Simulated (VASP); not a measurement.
Wanted: the native input for a VASP 6.6.1 run.

```
Task                   : single point
Functional             : LDA
Potentials or basis    : VASP PAW LDA potentials, release 64 (Ca_sv, S)
Cutoff                 : 500 eV
k mesh                 : 8 × 8 × 8
Occupations            : gaussian, width 0.02 eV
Spin                   : no spin polarisation
Dipole correction      : no
Further INCAR settings : ALGO = Normal; EDIFF = 1e-06; NBANDS = 15
```

The structure of CaS lies in POSCAR:

```
CaS
1.0
    0.0000000000      2.7820362447      2.7820362447
    2.7820362447      0.0000000000      2.7820362447
    2.7820362447      2.7820362447      0.0000000000
Ca S
1 1
Direct
    0.0000000000      0.0000000000      0.0000000000
    0.5000000000      0.5000000000      0.5000000000
```

The input as run:

INCAR

```
SYSTEM = CaS
PREC     = Accurate       ! precision mode
ENCUT    = 500            ! plane-wave cutoff, eV
EDIFF    = 1E-6           ! SCF threshold, eV
ISMEAR   = 0              ! smearing method
SIGMA    = 0.02           ! smearing width, eV
LREAL    = .FALSE.        ! projectors in reciprocal space
LASPH    = .TRUE.         ! aspherical terms in the spheres
NELM     = 120            ! most SCF steps
ALGO     = Normal         ! electronic algorithm
ISIF     = 2              ! what is computed and relaxed
LWAVE    = .FALSE.        ! write WAVECAR
LCHARG   = .FALSE.        ! write CHGCAR
GGA      = CA             ! functional
NBANDS   = 15             ! bands
GGA_COMPAT= .FALSE.
```

KPOINTS

```
Automatic mesh
0
G
  8 8 8
  0 0 0
```

Potentials or basis: VASP PAW LDA potentials, release 64 (Ca_sv, S).

The run is started by

```sh
$ cat potpaw_LDA.64/Ca_sv/POTCAR potpaw_LDA.64/S/POTCAR > POTCAR
$ mpirun -np 1 vasp_std > vasp.out
```

Results of the run:

* Pressure: 0.3 GPa
* Band gap on the k mesh: 1.96 eV (least direct gap 2.83 eV)

It took 26 s on 1 thread of Intel(R) Xeon(R) Platinum 8259CL CPU @ 2.50GHz (Skylake/Cascade Lake), on a shared host, peak memory 0.15 GiB.
